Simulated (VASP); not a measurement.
# ZrH4 (P4/mmm) in VASP: single point with PBE

Aim: the single point of ZrH4 with PBE.

Program: VASP 6.6.1. These are calculated values, not measurements. Logs are shortened: lines on timing, memory, paths and dates and some standing lists are left out, and cuts for length are marked.

**1. The cell of the first run**

The structure is tetragonal, space group P4/mmm (No. 123). Conventional cell: a = 3.010 Å, b = 3.010 Å, c = 3.558 Å, α = 90.00°, β = 90.00°, γ = 90.00°. Within 3.1 Å of Zr (site symmetry 4/mmm) lie 16 H at 2.24 to 2.33 Å and 4 Zr at 3.01 Å. Within 2.5 Å of H (site symmetry mmm) lie 8 H at 1.85 to 2.13 Å and 4 Zr at 2.33 Å. H (site symmetry 4mm) has 5 H at 1.41 to 1.85 Å within 1.9 Å.

The cell was generated, and may not be a known phase.

**2. Single point, PBE**

INCAR reads:

```
SYSTEM = ZrH4
ALGO = Normal
EDIFF = 1E-6
ENCUT = 500
GGA = PE
GGA_COMPAT = .False.
ISIF = 2
ISMEAR = 0
LASPH = .True.
LCHARG = .False.
LREAL = .False.
LWAVE = .False.
NBANDS = 16
NELM = 120
PREC = Accurate
SIGMA = 0.15
```

KPOINTS reads:

```
k-points
0
Gamma
  4 4 3
  0 0 0
```

POSCAR reads:

```
ZrH4
1.0
    3.0101541401      0.0000000000      0.0000000000
    0.0000000000      3.0101541401      0.0000000000
    0.0000000000      0.0000000000      3.5575101987
Zr H
1 4
Direct
    0.0000000000      0.0000000000      0.0000000000
    0.0000000000      0.5000000000      0.5000000000
    0.5000000000      0.0000000000      0.5000000000
    0.5000000000      0.5000000000      0.8021790424
    0.5000000000      0.5000000000      0.1978209576
```

Potentials or basis: VASP PAW PBE potentials, release 64 (Zr_sv, H).

Started as:

```sh
cat potpaw_PBE.64/Zr_sv/POTCAR potpaw_PBE.64/H/POTCAR > POTCAR
mpirun -np 1 vasp_std > vasp.out
```

OUTCAR:

```text
SYSTEM = ZrH4
   EDIFF = 1E-6
   ENCUT = 500
   GGA = PE
   ISIF = 2
   ISMEAR = 0
   LASPH = .True.
   LREAL = .False.
   NELM = 120
   PREC = Accurate

 ion  position               nearest neighbor table
   1  0.000  0.000  0.000-   4 2.24   5 2.24   4 2.24   5 2.24   4 2.24   5 2.24   4 2.24   5 2.24
                             3 2.33   2 2.33   3 2.33   2 2.33   3 2.33   3 2.33   2 2.33   2 2.33
   2  0.000  0.500  0.500-   1 2.33   1 2.33   1 2.33   1 2.33
   3  0.500  0.000  0.500-   1 2.33   1 2.33   1 2.33   1 2.33
   4  0.500  0.500  0.802-   1 2.24   1 2.24   1 2.24   1 2.24
   5  0.500  0.500  0.198-   1 2.24   1 2.24   1 2.24   1 2.24

  LATTYP: Found a simple tetragonal cell.
 ALAT       =     3.0101541401
 C/A-ratio  =     1.1818365549

  Lattice vectors:

 A1 = (   3.0101541401,   0.0000000000,   0.0000000000)
 A2 = (   0.0000000000,   3.0101541401,   0.0000000000)
 A3 = (   0.0000000000,   0.0000000000,   3.5575101987)

Analysis of symmetry for initial positions (statically):
=====================================================================
 Subroutine PRICEL returns:
 Original cell was already a primitive cell.

 Routine SETGRP: Setting up the symmetry group for a
 simple tetragonal supercell.

 Subroutine GETGRP returns: Found 16 space group operations
 (whereof 16 operations were pure point group operations)
 out of a pool of 16 trial point group operations.

The static configuration has the point symmetry D_4h.

Analysis of symmetry for dynamics (positions and initial velocities):
=====================================================================
 Subroutine PRICEL returns:
 Original cell was already a primitive cell.

 Routine SETGRP: Setting up the symmetry group for a
 simple tetragonal supercell.

 Subroutine GETGRP returns: Found 16 space group operations
 (whereof 16 operations were pure point group operations)
 out of a pool of 16 trial point group operations.

The dynamic configuration has the point symmetry D_4h.

 Subroutine INISYM returns: Found 16 space group operations
 (whereof 16 operations are pure point group operations),
 and found     1 'primitive' translations

----------------------------------------------------------------------------------------

                                     Primitive cell

  volume of cell :      32.2347

  direct lattice vectors                    reciprocal lattice vectors
     3.010154140  0.000000000  0.000000000     0.332208901  0.000000000  0.000000000
     0.000000000  3.010154140  0.000000000     0.000000000  0.332208901  0.000000000
[... 85 lines left out ...]
   ISYM   =      2    0-nonsym 1-usesym 2-fastsym
   POTIM  = 0.5000    time-step for ionic-motion
   TEBEG  =    0.0;   TEEND  =   0.0 temperature during run
   PSTRESS=    0.0 pullay stress
   NELECT =      16.0000    total number of electrons
   NUPDOWN=      -1.0000    fix difference up-down
   EMIN   =  10.00;   EMAX   =-10.00  energy-range for DOS
   EFERMI =   0.00;   METHOD = LEGACY
   ISMEAR =     0;   SIGMA  =   0.15  broadening in eV -4-tet -1-fermi 0-gaus
   EFERMI_NEDOS =   21; number of points for ismear=-14 and -15
   IALGO  =     38    algorithm
   IMIX   =      4    mixing-type and parameters
     AMIX     =   0.40;   BMIX     =  1.00
     AMIX_MAG =   1.60;   BMIX_MAG =  1.00
  volume/ion in A,a.u.               =       6.45        43.51
  Fermi-wavevector in a.u.,A,eV,Ry     =   1.296205  2.449472 22.859785  1.680147
  Thomas-Fermi vector in A             =   2.427676
   LORBIT       =      0    0 simple, 1 ext, 2 COOP (PROOUT), +10 PAW based schemes
   GGA     = PE    functional components
   LHFCALC =     F    Hartree Fock is set to
   AEXX    =    0.0000 exact exchange contribution
   IVDW    =     0    specifies the selected vdW correction
   LEPSILON=     F    determine dielectric tensor
   LRPA    =     F    only Hartree local field effects (RPA)
 non-spin polarized calculation
 Gauss-broadening in eV      SIGMA  =   0.15
  energy-cutoff  :      500.00
  volume of cell :       32.23
 maximum number of plane-waves:       839
 NGX is ok and might be reduce to    24

 number of electron      16.0000003 magnetization

 Free energy of the ion-electron system (eV)
  ---------------------------------------------------
  ext. energy  EPLUGINS =         0.00000000
  ---------------------------------------------------
  free energy    TOTEN  =       -20.95941783 eV

  energy without entropy =      -20.93994143  energy(sigma->0) =      -20.94967963

 E-fermi :   8.1371     XC(G=0): -11.3987

 val. band max:        8.0818053549   @ k =   0.5000   0.5000   0.0000
 cond. band min:       8.2040425706   @ k =   0.2500   0.2500   0.3333
 fundamental gap:      0.1222372157
 Fermi energy:         8.1370964160

 k-point     1 :       0.0000    0.0000    0.0000
  band No.  band energies     occupation
      1     -41.4094      2.00000
      2     -19.3203      2.00000
      3     -19.0472      2.00000
      4     -19.0472      2.00000
      5      -3.6893      2.00000
      6       3.0185      2.00000
[... 205 lines left out ...]
      3     -19.8318      2.00000
      4     -19.2382      2.00000
      5      -0.5845      2.00000
      6       2.8770      2.00000
[... 8 lines left out ...]
     15      16.0240      0.00000
     16      16.0240      0.00000

------------------------ aborting loop because EDIFF is reached ----------------------------------------

  FORCE on cell =-STRESS in cart. coord.  units (eV):
  Direction    XX          YY          ZZ          XY          YZ          ZX
  --------------------------------------------------------------------------------------
  -------------------------------------------------------------------------------------
  Total       -0.0689532     -0.0689532     -0.0842007      0.0000000     -0.0000000      0.0000000
  in kB       -3.4272161     -3.4272161     -4.1850713      0.0000000     -0.0000000      0.0000000
  external PRESSURE =      -3.6798345 kB  Pullay stress =       0.0000000 kB

 VOLUME and BASIS-vectors are now :
 -----------------------------------------------------------------------------
  energy-cutoff  :      500.00
  volume of cell :       32.23
      direct lattice vectors                 reciprocal lattice vectors
     3.010154140  0.000000000  0.000000000     0.332208901  0.000000000  0.000000000
     0.000000000  3.010154140  0.000000000     0.000000000  0.332208901  0.000000000
     0.000000000  0.000000000  3.557510199     0.000000000  0.000000000  0.281095470

 POSITION                                       TOTAL-FORCE (eV/Angst)
 -----------------------------------------------------------------------------------
      0.00000      0.00000      0.00000         0.000000     -0.000000      0.000000
      0.00000      1.50508      1.77876         0.000000     -0.000000      0.000000
      1.50508      0.00000      1.77876         0.000000     -0.000000      0.000000
      1.50508      1.50508      2.85376         0.000000      0.000000     -0.006975
      1.50508      1.50508      0.70375         0.000000      0.000000      0.006975
 -----------------------------------------------------------------------------------
    total drift:                                0.000000      0.000000      0.000000

  FREE ENERGIE OF THE ION-ELECTRON SYSTEM (eV)
  ---------------------------------------------------
  free  energy   TOTEN  =       -20.9594178275 eV

  energy  without entropy=      -20.9399414333  energy(sigma->0) =      -20.94967963
```

OSZICAR:

```text
N       E                     dE             d eps       ncg     rms          rms(c)
DAV:   1     0.824916586386E+02    0.82492E+02   -0.79247E+03   384   0.940E+02
DAV:   2    -0.195607011699E+02   -0.10205E+03   -0.96653E+02   512   0.247E+02
DAV:   3    -0.226486494512E+02   -0.30879E+01   -0.30584E+01   576   0.362E+01
DAV:   4    -0.226701780686E+02   -0.21529E-01   -0.21522E-01   424   0.326E+00
DAV:   5    -0.226704605709E+02   -0.28250E-03   -0.28250E-03   576   0.255E-01    0.164E+01
DAV:   6    -0.209601540496E+02    0.17103E+01   -0.15874E+00   440   0.117E+01    0.591E+00
DAV:   7    -0.209585274101E+02    0.16266E-02   -0.15772E-01   512   0.278E+00    0.295E+00
DAV:   8    -0.209592975288E+02   -0.77012E-03   -0.17303E-02   536   0.932E-01    0.155E-01
DAV:   9    -0.209593974427E+02   -0.99914E-04   -0.38588E-04   424   0.176E-01    0.677E-02
DAV:  10    -0.209594183072E+02   -0.20864E-04   -0.61539E-05   504   0.715E-02    0.148E-02
DAV:  11    -0.209594170913E+02    0.12159E-05   -0.43789E-06   472   0.218E-02    0.424E-03
DAV:  12    -0.209594178275E+02   -0.73620E-06   -0.53646E-07   248   0.771E-03
   1 F= -.20959418E+02 E0= -.20949680E+02  d E =-.194764E-01
```

Wall time 11 s (1 thread of Intel Xeon 8481C, shared host); peak memory 0.14 GiB.

What came out:

```yaml
Free_energy: -20.9594 eV
Pressure: -0.4 GPa
Largest_force: 0.007 eV/Å
Band_gap_on_the_k_mesh: zero (bands 8 and 9 overlap by 1.91 eV)
```

Forces on the atoms (eV/Å):
```
Zr   0.000  0.000  0.000
H    0.000  0.000  0.000
H    0.000  0.000  0.000
H    0.000  0.000 -0.007
H    0.000  0.000  0.007
```

Caveat: the k points lie up to 0.59 Å⁻¹ apart, too coarse for converged energies and pressures of a metal.

The gap in the log of VASP goes by the Fermi energy; the results here count the filled bands.